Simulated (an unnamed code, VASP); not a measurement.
CuO: VASP beside the unnamed code

```
Cu O
1.0
     2.07863   -2.08531    0.16298
     2.07863    2.08531    0.16298
    -0.40247    0.00000    5.13711
Cu O
2 2
Direct
  0.00000 0.50000 0.00000
  0.50000 0.00000 0.50000
  0.49998 0.50002 0.25000
  0.50002 0.49998 0.75000
```

Alike in both runs: functional PBE; k mesh 9 × 9 × 5; no spin polarisation.

The unnamed code relaxed the structure, and its values are those at the end. VASP's run is a single point on that final structure, the one shown.

```csv
,VASP,unnamed code
version,VASP 6.6.1,unnamed code
potentials or method,"VASP PAW PBE potentials, release 64 (Cu, O), cutoff 520 eV","plane waves, PAW"
occupations,"fermi-dirac, width 0.1 eV",fermi-dirac
valence electrons in the cell,34,50
```

```tsv
	VASP	unnamed code	unnamed code less VASP
pressure (GPa)	0.7	0.0	-0.69
```

VASP's potentials hold 34 valence electrons a cell and the unnamed code's 50, so a difference there can come from the potentials and not from the codes.
